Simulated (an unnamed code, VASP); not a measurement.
## One calculation of TiC, two programs

```xyz
2
Lattice="-0.0216 2.1532 2.1532 2.1532 -0.0216 2.1532 2.1532 2.1532 -0.0216" Properties=species:S:1:pos:R:3 pbc="T T T"
Ti    0.0000    0.0000    0.0000
C     2.1424    2.1424    2.1424
```

Change from the starting cell: equal xy, yz and zx shear strains of -1 %, crystal datasets.

Alike in both runs: task electric field gradients; functional PBEsol; k mesh 14 × 14 × 14; occupations fermi-dirac, width 0.03 eV; no spin polarisation.

```csv
,VASP,unnamed code
version,VASP 6.6.1,unnamed code
potentials or method,"VASP PAW PBE potentials, release 64 (Ti_sv, C), cutoff 520 eV","all-electron PAW with datasets made for the crystal, scalar-relativistic"
```

The unnamed code gave:

| Property | Result |
| --- | --- |
| pressure (GPa) | -6.2 |
| traceless stress, the component that is largest in VASP (GPa) | 1.68 |
| size of Vzz on the site where it differs most (V/Å²) | 0.8 |

Task: What did VASP give for the same quantities?

Result: Pressure (GPa): -5.9; traceless stress, the component that is largest in VASP (GPa): 1.67; size of Vzz on the site where it differs most (V/Å²): 0.9.

VASP's potentials were made for PBE, not for PBEsol. The unnamed code ran all-electron here, and VASP with PAW potentials.

How long it took:

- unnamed code: 22 s of wall time on 1 thread of an Arm Neoverse V2, started by `dft run input.yaml --threads 1 --pin off --max-ram 3072MiB --backend cpu --events-out ev --progress --plain --runs-dir out`.

Each time is that of a single run on a shared host, so it is rough. A time includes anything else that the run computed. The unnamed code was a development build.
